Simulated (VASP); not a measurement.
# ZrO2 in VASP: further runs

ZrO2 is run at these levels: PBE; tasks: single point, relaxation of cell and atoms.

Program: VASP 6.6.1. These are calculated values, not measurements. Logs are shortened: lines on timing, memory, paths and dates and some standing lists are left out, and cuts for length are marked.

## Step 1: The cell of the first run

The typed cell holds 6 atoms: a = 3.621 Å, b = 3.621 Å, c = 5.282 Å, α = 89.91°, β = 89.83°, γ = 90.00°.

## Step 2: Single point, PBE

INCAR reads:

```
SYSTEM = ZrO2
PREC = Accurate
ENCUT = 600
EDIFF = 1E-6
ISMEAR = 0
SIGMA = 0.1
LREAL = .False.
LASPH = .True.
NELM = 120
ALGO = Normal
ISIF = 2
LWAVE = .False.
LCHARG = .False.
GGA = PE
NBANDS = 33
GGA_COMPAT = .False.
```

KPOINTS reads:

```
regular mesh
0
Gamma
  6 6 4
  0 0 0
```

POSCAR reads:

```
ZrO2
1.0
    3.6210031817     -0.0306325583      0.0361985439
    0.0298980552      3.6202038966      0.0661664331
   -0.0382348662     -0.0881876445      5.2806836790
Zr O
2 4
Direct
    0.0037264980     -0.0086444432      0.0014578639
    0.5062020298      0.4900232892      0.5014802115
    0.0044284348      0.4907587527      0.1942921520
    0.0050549294      0.4905895881      0.6942901408
    0.5049610952     -0.0093715742      0.3086548133
    0.5048204403     -0.0091125122      0.8086576634
```

Potentials or basis: VASP PAW PBE potentials, release 64 (Zr_sv, O).

Run with:

```bash
$ cat potpaw_PBE.64/Zr_sv/POTCAR potpaw_PBE.64/O/POTCAR > POTCAR
$ mpirun -np 1 vasp_std > vasp.out
```

OUTCAR:

```text
SYSTEM = ZrO2
   PREC = Accurate
   ENCUT = 600
   EDIFF = 1E-6
   ISMEAR = 0
   LREAL = .False.
   LASPH = .True.
   NELM = 120
   ISIF = 2
   GGA = PE

 ion  position               nearest neighbor table
   1  0.004  0.991  0.001-   6 2.08   3 2.08   3 2.08   6 2.08   5 2.42   4 2.43   4 2.43   5 2.44
                             2 3.67   2 3.67   2 3.67   2 3.67   2 3.68   2 3.68   2 3.69   2 3.69
   2  0.506  0.490  0.501-   4 2.08   5 2.08   5 2.08   4 2.08   3 2.42   6 2.43   6 2.44   3 2.44
                             1 3.67   1 3.67   1 3.67   1 3.67   1 3.68   1 3.68   1 3.69   1 3.69
   3  0.004  0.491  0.194-   1 2.08   1 2.08   2 2.42   2 2.44
   4  0.005  0.491  0.694-   2 2.08   2 2.08   1 2.43   1 2.43
   5  0.505  0.991  0.309-   2 2.08   2 2.08   1 2.42   1 2.44
   6  0.505  0.991  0.809-   1 2.08   1 2.08   2 2.43   2 2.44

  LATTYP: Found a triclinic cell.
 ALAT       =     6.3951512892
 B/A-ratio  =     0.5662592659
 C/A-ratio  =     0.5661995753
 COS(alpha) =     0.0000183050
 COS(beta)  =     0.0012628741
 COS(gamma) =     0.5638668370

  Lattice vectors:

 A1 = (   3.6592380479,   0.0575550862,  -5.2444851351)
 A2 = (   3.6210031817,  -0.0306325583,   0.0361985439)
 A3 = (  -0.0298980552,  -3.6202038966,  -0.0661664331)

Analysis of symmetry for initial positions (statically):
=====================================================================
 Subroutine PRICEL returns:
 Original cell was already a primitive cell.

 Routine SETGRP: Setting up the symmetry group for a
 triclinic supercell.

 Subroutine GETGRP returns: Found  1 space group operations
 (whereof  1 operations were pure point group operations)
 out of a pool of  2 trial point group operations.

The static configuration has the point symmetry C_1 .

Analysis of symmetry for dynamics (positions and initial velocities):
=====================================================================
 Subroutine PRICEL returns:
 Original cell was already a primitive cell.

 Routine SETGRP: Setting up the symmetry group for a
 triclinic supercell.

 Subroutine GETGRP returns: Found  1 space group operations
 (whereof  1 operations were pure point group operations)
 out of a pool of  2 trial point group operations.

The dynamic configuration has the point symmetry C_1 .

 Subroutine INISYM returns: Found  1 space group operations
 (whereof  1 operations are pure point group operations),
 and found     1 'primitive' translations

----------------------------------------------------------------------------------------

                                     Primitive cell

  volume of cell :      69.2542

  direct lattice vectors                    reciprocal lattice vectors
     3.621003182 -0.030632558  0.036198544     0.276127367 -0.002316278  0.001960622
     0.029898055  3.620203897  0.066166433     0.002289659  0.276124042  0.004627862
    -0.038234866 -0.088187644  5.280683679    -0.001921514 -0.003443929  0.189297992

  length of vectors
     3.621313675  3.620931944  5.281558395     0.276144042  0.276172313  0.189339068

  position of ions in fractional coordinates (direct lattice)
     0.003726498  0.991355557  0.001457864
     0.506202030  0.490023289  0.501480212
     0.004428435  0.490758753  0.194292152
     0.005054929  0.490589588  0.694290141
     0.504961095  0.990628426  0.308654813
     0.504820440  0.990887488  0.808657663

  ion indices of the primitive-cell ions
   primitive index   ion index
                 1           1
                 2           2
                 3           3
                 4           4
                 5           5
                 6           6

----------------------------------------------------------------------------------------

 KPOINTS: regular mesh

Automatic generation of k-mesh.
 Grid dimensions read from file:
 generate k-points for:    6    6    4

 Generating k-lattice:

  Cartesian coordinates                     Fractional coordinates (reciprocal lattice)
     0.046021228 -0.000386046  0.000326770     0.166666667 -0.000000000  0.000000000
     0.000381610  0.046020674  0.000771310    -0.000000000  0.166666667 -0.000000000
    -0.000480378 -0.000860982  0.047324498     0.000000000  0.000000000  0.250000000

  Length of vectors
     0.046024007  0.046028719  0.047334767

  Shift w.r.t. Gamma in fractional coordinates (k-lattice)
     0.000000000  0.000000000  0.000000000

 Subroutine IBZKPT returns following result:
 ===========================================

 Found     76 irreducible k-points:

 Following reciprocal coordinates:
            Coordinates               Weight
  0.000000  0.000000  0.000000      1.000000
  0.166667 -0.000000  0.000000      2.000000
  0.333333  0.000000  0.000000      2.000000
  0.500000  0.000000  0.000000      1.000000
  0.000000  0.166667  0.000000      2.000000
  0.166667  0.166667  0.000000      2.000000
[... 16 lines left out ...]
  0.333333  0.000000  0.250000      2.000000
  0.500000  0.000000  0.250000      2.000000
 [... further k-points ...]
   k-points           NKPTS =     76   k-points in BZ     NKDIM =     76   number of bands    NBANDS=     33
   number of dos      NEDOS =    301   number of ions     NIONS =      6
   total plane-waves  NPLWV =  37800
   dimension x,y,z NGX =    30 NGY =   30 NGZ =   42
   dimension x,y,z NGXF=    60 NGYF=   60 NGZF=   84
   ions per type =               2   4
   NGX,Y,Z   is equivalent  to a cutoff of  13.77, 13.77, 13.22 a.u.
   NGXF,Y,Z  is equivalent  to a cutoff of  27.54, 27.55, 26.44 a.u.
 SYSTEM =  ZrO2
   PREC   = accura    normal or accurate (medium, high low for compatibility)
   ISTART =      0    job   : 0-new  1-cont  2-samecut
   ICHARG =      2    charge: 1-file 2-atom 10-const
   ISPIN  =      1    spin polarized calculation?
   LNONCOLLINEAR =      F non collinear calculations
   LSORBIT =      F    spin-orbit coupling
   LASPH  =      T    aspherical Exc in radial PAW
   ENCUT  =  600.0 eV  44.10 Ry    6.64 a.u.   7.23  7.23 10.55*2*pi/ulx,y,z
   NELM   =    120;   NELMIN=  2; NELMDL= -5     # of ELM steps
   EDIFF  = 0.1E-05   stopping-criterion for ELM
   LREAL  =      F    real-space projection
   EDIFFG = 0.1E-04   stopping-criterion for IOM
   NSW    =      0    number of steps for IOM
   IBRION =     -1    ionic relax: 0-MD 1-quasi-New 2-CG
   NFREE  =      0    steps in history (QN), initial steepest desc. (CG)
   ISIF   =      2    stress and relaxation
   ISYM   =      2    0-nonsym 1-usesym 2-fastsym
   POTIM  = 0.5000    time-step for ionic-motion
   TEBEG  =    0.0;   TEEND  =   0.0 temperature during run
   PSTRESS=    0.0 pullay stress
   NELECT =      48.0000    total number of electrons
   NUPDOWN=      -1.0000    fix difference up-down
   EMIN   =  10.00;   EMAX   =-10.00  energy-range for DOS
   EFERMI =   0.00;   METHOD = LEGACY
   ISMEAR =     0;   SIGMA  =   0.10  broadening in eV -4-tet -1-fermi 0-gaus
   EFERMI_NEDOS =   21; number of points for ismear=-14 and -15
   IALGO  =     38    algorithm
   IMIX   =      4    mixing-type and parameters
     AMIX     =   0.40;   BMIX     =  1.00
     AMIX_MAG =   1.60;   BMIX_MAG =  1.00
  volume/ion in A,a.u.               =      11.54        77.89
  Fermi-wavevector in a.u.,A,eV,Ry     =   1.448793  2.737823 28.558664  2.099003
  Thomas-Fermi vector in A             =   2.566594
   LORBIT       =      0    0 simple, 1 ext, 2 COOP (PROOUT), +10 PAW based schemes
   GGA     = PE    functional components
   LHFCALC =     F    Hartree Fock is set to
   AEXX    =    0.0000 exact exchange contribution
   IVDW    =     0    specifies the selected vdW correction
   LEPSILON=     F    determine dielectric tensor
   LRPA    =     F    only Hartree local field effects (RPA)
 non-spin polarized calculation
 Gauss-broadening in eV      SIGMA  =   0.10
  energy-cutoff  :      600.00
  volume of cell :       69.25
 maximum number of plane-waves:      2334
 NGX is ok and might be reduce to    30
   NGX = 15   NGY = 15   NGZ = 21

 number of electron      48.0000003 magnetization

 Free energy of the ion-electron system (eV)
  ---------------------------------------------------
  ext. energy  EPLUGINS =         0.00000000
  ---------------------------------------------------
  free energy    TOTEN  =       -57.35050302 eV

  energy without entropy =      -57.35050302  energy(sigma->0) =      -57.35050302

 E-fermi :   6.5902     XC(G=0): -11.5026

 val. band max:        6.0185360573   @ k =   0.3333   0.1667   0.0000
 cond. band min:      10.0660461187   @ k =   0.0000   0.0000   0.0000
 fundamental gap:      4.0475100614
 Fermi energy:         6.5902262770

 k-point     1 :       0.0000    0.0000    0.0000
  band No.  band energies     occupation
      1     -41.4450      2.00000
      2     -41.4001      2.00000
      3     -19.9395      2.00000
      4     -19.4503      2.00000
      5     -19.4503      2.00000
      6     -19.3709      2.00000
[... 25 lines left out ...]
     32      13.9190      0.00000
     33      15.4084      0.00000

 k-point     2 :       0.1667   -0.0000    0.0000
  band No.  band energies     occupation
      1     -41.4382      2.00000
      2     -41.3992      2.00000
      3     -19.8885      2.00000
      4     -19.5591      2.00000
      5     -19.4405      2.00000
      6     -19.4374      2.00000
[... 25 lines left out ...]
     32      13.9487      0.00000
     33      14.8302      0.00000
[... 754 lines left out ...]
     32      14.2087      0.00000
     33      14.9009      0.00000

 k-point    24 :       0.5000    0.0000    0.2500
  band No.  band energies     occupation
      1     -41.4075      2.00000
      2     -41.4068      2.00000
      3     -19.8913      2.00000
      4     -19.8896      2.00000
      5     -19.4989      2.00000
      6     -19.4914      2.00000
[... 25 lines left out ...]
     32      14.4894      0.00000
     33      14.5472      0.00000

 [... further k-points ...]

------------------------ aborting loop because EDIFF is reached ----------------------------------------

  FORCE on cell =-STRESS in cart. coord.  units (eV):
  Direction    XX          YY          ZZ          XY          YZ          ZX
  --------------------------------------------------------------------------------------
  -------------------------------------------------------------------------------------
  Total        0.0596188      0.0642544      0.0349853      0.0015321     -0.0038122     -0.0102412
  in kB        1.3792654      1.4865086      0.8093756      0.0354439     -0.0881943     -0.2369279
  external PRESSURE =       1.2250499 kB  Pullay stress =       0.0000000 kB

 VOLUME and BASIS-vectors are now :
 -----------------------------------------------------------------------------
  energy-cutoff  :      600.00
  volume of cell :       69.25
      direct lattice vectors                 reciprocal lattice vectors
     3.621003182 -0.030632558  0.036198544     0.276127367 -0.002316278  0.001960622
     0.029898055  3.620203897  0.066166433     0.002289659  0.276124042  0.004627862
    -0.038234866 -0.088187644  5.280683679    -0.001921514 -0.003443929  0.189297992

 POSITION                                       TOTAL-FORCE (eV/Angst)
 -----------------------------------------------------------------------------------
      0.04308      3.58867      0.07343         0.000903     -0.000975      0.000089
      1.82844      1.71425      2.69891        -0.001339      0.000945      0.000423
      0.02328      1.75938      1.05863         0.000561     -0.000043      0.020741
      0.00643      1.71465      3.69897         0.000005     -0.000037      0.020766
      1.84628      3.54359      1.71373         0.000032      0.000154     -0.021003
      1.82666      3.50044      4.35410        -0.000163     -0.000044     -0.021015
 -----------------------------------------------------------------------------------
    total drift:                                0.000368      0.000171     -0.000102

  FREE ENERGIE OF THE ION-ELECTRON SYSTEM (eV)
  ---------------------------------------------------
  free  energy   TOTEN  =       -57.3505030183 eV

  energy  without entropy=      -57.3505030183  energy(sigma->0) =      -57.35050302
```

Run time: 1.8 min. Hardware: 1 thread of Oxide Virtual Turin-like, shared host; peak memory 0.27 GiB.

Results:

| Quantity | Value |
| --- | --- |
| Free energy | -57.3505 eV |
| Pressure | 0.1 GPa |
| Largest force | 0.021 eV/Å |
| Band gap on the k mesh | 4.05 eV (least direct gap 4.13 eV) |

Forces in eV/Å, atoms in the order of the input:
```
Zr   0.001 -0.001  0.000
Zr  -0.001  0.001  0.000
O    0.001  0.000  0.021
O    0.000  0.000  0.021
O    0.000  0.000 -0.021
O    0.000  0.000 -0.021
```

A k mesh can miss the band edges. A hybrid or GW would open this gap; PBE tends to underestimate it.

## Step 3: Single point, PBE

INCAR reads:

```
PREC     = Accurate       # precision mode
ENCUT    = 600            # plane-wave cutoff, eV
EDIFF    = 1E-6           # SCF threshold, eV
ISMEAR   = 0              # smearing method
SIGMA    = 0.02           # smearing width, eV
LREAL    = False          # projectors in reciprocal space
LASPH    = True           # aspherical terms in the spheres
NELM     = 120            # most SCF steps
ALGO     = Normal         # electronic algorithm
ISIF     = 2              # what is computed and relaxed
LWAVE    = False          # write WAVECAR
LCHARG   = False          # write CHGCAR
GGA      = PE             # functional
NBANDS   = 33             # bands
GGA_COMPAT= False
```

KPOINTS reads:

```
regular mesh
0
Gamma
  6 6 4
```

POSCAR reads:

```
ZrO2
1.0
    3.6207874530     -0.0305383340      0.0329516121
    0.0299492870      3.6203326983      0.0644607941
   -0.0430049474     -0.0906653908      5.2820787263
Zr O
2 4
Direct
    0.0044016668     -0.0090502031      0.0014706118
    0.5053402381      0.4904627572      0.5014735361
    0.0047563141      0.4907293128      0.1942234608
    0.0049134078      0.4906565241      0.6942237981
    0.5049564327     -0.0093162512      0.3087209080
    0.5048253680     -0.0092390395      0.8087205301
```

Potentials or basis: VASP PAW PBE potentials, release 64 (Zr_sv, O).

Run with:

```bash
$ cat potpaw_PBE.64/Zr_sv/POTCAR potpaw_PBE.64/O/POTCAR > POTCAR
$ mpirun -np 1 vasp_std > vasp.out
```

Run time: 3.5 min. Hardware: 1 thread of Oxide Virtual Turin-like, shared host; peak memory 0.26 GiB.

The run converged. Its results:

| Property | Result |
| --- | --- |
| Free energy | -57.3506 eV |
| Pressure | 0.1 GPa |
| Largest force | 0.021 eV/Å |
| Band gap on the k mesh | 4.05 eV (least direct gap 4.13 eV) |

Forces in eV/Å, atoms in the order of the input:
```
Zr   0.000  0.000  0.000
Zr   0.000  0.000  0.000
O    0.000  0.000  0.020
O    0.000  0.000  0.021
O    0.000  0.000 -0.021
O    0.000  0.000 -0.021
```

Stress tensor (GPa, compression positive):
```
 0.13  0.00 -0.01
 0.00  0.14  0.00
-0.01  0.00  0.01
```

Levels at points of the mesh, in eV from the valence-band top:
| k point | band 20 | band 21 | band 22 | band 23 | band 24 | band 25 | band 26 | band 27 | band 28 | band 29 |
| --- | --- | --- | --- | --- | --- | --- | --- | --- | --- | --- |
| (0.00, 0.00, 0.00) | -1.32 | -0.84 | -0.15 | -0.08 | -0.08 | 4.05 | 4.57 | 5.17 | 5.44 | 6.54 |
| (0.50, 0.00, 0.00) | -1.98 | -1.37 | -1.36 | -0.11 | -0.10 | 4.44 | 4.44 | 5.35 | 5.37 | 6.47 |
| (0.00, 0.50, 0.00) | -1.98 | -1.36 | -1.36 | -0.11 | -0.11 | 4.44 | 4.44 | 5.36 | 5.36 | 6.47 |
| (0.50, 0.50, 0.00) | -1.05 | -0.75 | -0.75 | -0.53 | -0.53 | 5.07 | 5.07 | 5.52 | 5.52 | 6.12 |
| (0.00, 0.00, 0.50) | -2.57 | -0.59 | -0.59 | -0.01 | -0.01 | 4.56 | 4.56 | 5.23 | 5.23 | 8.24 |
| (0.50, 0.00, 0.50) | -1.73 | -1.28 | -1.27 | -0.78 | -0.78 | 4.52 | 4.52 | 4.87 | 4.88 | 6.29 |
| (0.00, 0.50, 0.50) | -1.73 | -1.28 | -1.28 | -0.78 | -0.78 | 4.52 | 4.52 | 4.87 | 4.87 | 6.29 |
| (0.50, 0.50, 0.50) | -1.72 | -1.50 | -1.50 | -0.11 | -0.11 | 5.10 | 5.10 | 5.72 | 5.72 | 6.27 |

A k mesh can miss the band edges. A hybrid or GW would open this gap; PBE tends to underestimate it.

(Part 1 of 2 ends here.)
